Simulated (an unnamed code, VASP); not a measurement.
Na: VASP beside the unnamed code

```
Na
1.0
     3.14750    0.00000    0.00000
    -1.57375    2.72581    0.00000
     0.00000    0.00000   10.27967
Na
4
Direct
  0.00000 0.00000 0.00000
  0.00000 0.00000 0.50000
  0.33333 0.66667 0.25000
  0.66667 0.33333 0.75000
```

Alike in both runs: task relaxation of cell and atoms; functional PBEsol; k mesh 6 × 6 × 2; occupations gaussian, width 0.1 eV; no spin polarisation.

|  | VASP | unnamed code |
| --- | --- | --- |
| version | VASP 6.6.1 | unnamed code |
| potentials or method | VASP PAW PBE potentials, release 64 (Na_pv) | scalar-relativistic, plane waves, PAW |
| plane-wave cutoff (eV) | 600 | 420 |
| valence electrons in the cell | 28 | 36 |

```csv
,VASP,unnamed code,unnamed code less VASP
"gap on the k mesh at the Fermi level, each at its own relaxed structure (eV)",none,none,-
relaxed volume (Å³/atom),35.56,36.06,+0.494
relaxed length of the cell vector where the two differ most in proportion (Å),3.725,3.750,+0.0257
```

VASP's potentials were made for PBE, not for PBEsol. A gap of «none» marks a metal or a gap that the smearing closes. VASP's potentials hold 28 valence electrons a cell and the unnamed code's 36, so a difference there can come from the potentials and not from the codes.

The k mesh is coarse, so the values compare programs but aren't converged. Noted on VASP's run: the volume moved by over 15 %.

How long it took:

|  | VASP | unnamed code |
| --- | --- | --- |
| wall time | not given | 12 s |
| run on | 1 core | 1 thread |
| processor | Intel Xeon 6975P-C (Granite Rapids) | Arm Neoverse V2 |
| launch command | `mpirun -np 1 vasp_std > vasp.out` | `dft run input.yaml --threads 1 --pin off --max-ram 2560MiB --backend cpu --events-out ev --progress --plain --runs-dir out` |

Each run was timed once on a shared host, so it is rough. The unnamed code's time covers its whole relaxation, of 8 steps. The unnamed code was a development build.
